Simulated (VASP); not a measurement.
AlSi16H7Cl3, 27 atoms in the cell. The cell holds a slab with vacuum, 27 atoms: a = 7.679 Å, b = 7.679 Å, c = 17.869 Å, α = 90.00°, β = 90.00°, γ = 60.00°. 

```yaml
Program: VASP 6.6.1
Task: single point
Functional: LDA
Potentials_or_basis: VASP PAW LDA potentials, release 64 (H, Si, Al, Cl)
Cutoff: 400 eV
k_mesh: 2 × 2 × 1
Occupations: gaussian, width 0.05 eV
Spin: collinear spin
Starting_moments: "[0.0, 0.0, 0.0, 0.0, 0.0, 0.0, 0.0, 0.0, 0.0, 0.0, 0.0, 0.0, 0.0, 0.0, 0.0, 0.0, 0.0, 0.0, 0.0, 0.22, 0.0, 0.0, 0.0, 0.0, 0.0, 0.0, 0.0] μB"
Dipole_correction: no
Further_INCAR_settings: ALGO = Normal; EDIFF = 1e-06; NBANDS = 70; NELMDL = -8
```

Potentials or basis: VASP PAW LDA potentials, release 64 (H, Si, Al, Cl).

Run with:

```console
$ cat potpaw_LDA.64/H/POTCAR potpaw_LDA.64/Si/POTCAR potpaw_LDA.64/Al/POTCAR potpaw_LDA.64/Cl/POTCAR > POTCAR
$ mpirun -np 1 vasp_std > vasp.out
```

Hardware: 1 thread of Intel(R) Xeon(R) Platinum 8259CL CPU @ 2.50GHz (Skylake/Cascade Lake) (shared host).

**Question.** Estimate the wall time of this run.

**Answer.** Wall time 27 min on 1 thread of Intel(R) Xeon(R) Platinum 8259CL CPU @ 2.50GHz (Skylake/Cascade Lake), on a shared host, peak memory 0.69 GiB. Counts: scf iterations 30, k points 4.
